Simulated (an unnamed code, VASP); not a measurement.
**Two plane-wave programs on NaH**

File POSCAR:

```
NaH
1.0
   -0.3595547457      2.3970316378      2.5648238524
    2.3970316378     -0.3595547457      2.5648238524
    2.0374768921      2.0374768921      0.0000000000
Na H
1 1
Direct
    0.0000000000      0.0000000000      0.0000000000
    0.5000000000      0.5000000000      0.5000000000
```

Contents of INCAR.step1:

```
PREC = Accurate
ENCUT = 520
ISMEAR = -1
SIGMA = 0.2
LREAL = False
LASPH = True
NELM = 100
NBANDS = 11
GGA = PE
ALGO = Normal
EDIFF = 1E-4
LWAVE = True
LCHARG = False
```

File INCAR.step2:

```
PREC = Accurate
ENCUT = 520
EDIFF = 1E-6
ISMEAR = -1
SIGMA = 0.2
LREAL = False
LASPH = True
NELM = 100
ALGO = Normal
ISIF = 2
LWAVE = False
LCHARG = True
METAGGA = R2SCAN
LMIXTAU = True
LELF = True
LVHAR = True
NBANDS = 11
ISTART = 1
```

The input KPOINTS:

```
regular mesh
0
Gamma
  8 8 8
```

Input for the unnamed code:

```yaml
crystal:
  lattice:
    - [-0.3595547457, 2.3970316378, 2.5648238524]
    - [2.3970316378, -0.3595547457, 2.5648238524]
    - [2.0374768921, 2.0374768921, 0.0]
  atoms:
    - { symbol: Na, position: [0.0, 0.0, 0.0] }
    - { symbol: H, position: [0.5, 0.5, 0.5] }
basis:
  ecutwfc: 520.0
kpoints:
  mp_grid: { grid: [8, 8, 8] }
hamiltonian:
  xc: r2scan
scf:
  occupations: { method: fermi_dirac, width: 0.2 }
output:
  forces: true
  stress: true
  eigenvalues: true
```

Change from the starting cell: engineering shear strain xy -0.3000, normal strain along z +0.0700.

Alike in both runs: task single point; functional r2SCAN; k mesh 8 × 8 × 8; occupations fermi-dirac, width 0.2 eV; no spin polarisation.

|  | VASP | unnamed code |
| --- | --- | --- |
| version | VASP 6.6.1 | unnamed code |
| potentials or method | VASP PAW PBE potentials, release 64 (Na_pv, H) | scalar-relativistic, plane waves, PAW |
| plane-wave cutoff (eV) | 520 | 520 |
| valence electrons in the cell | 8 | 10 |

```csv
,VASP,unnamed code,unnamed code less VASP
gap on the k mesh at the Fermi level (eV),2.97,2.95,-0.020
least direct gap on the mesh (eV),4.82,4.82,+0.001
pressure (GPa),-1.1,-0.9,+0.22
"traceless stress, the component that is largest in VASP (GPa)",8.38,8.32,-0.062
```

VASP's potentials were made for PBE, not for r2SCAN. The functional is the same, so the differences come from potentials, cutoffs and numerics. VASP's potentials hold 8 valence electrons a cell and the unnamed code's 10, so a difference there can come from the potentials and not from the codes.

Cost of the runs:

- unnamed code: 3.2 s of wall time on 1 thread of an Arm Neoverse V2, started by `dft run input.yaml --threads 1 --pin off --max-ram 2048MiB --backend cpu --events-out ev --progress --plain --runs-dir out`.

Each run was timed once on a host shared with other jobs, which can slow it. A time includes anything else that the run computed. The unnamed code was a development build. These times show the scale of the cost.
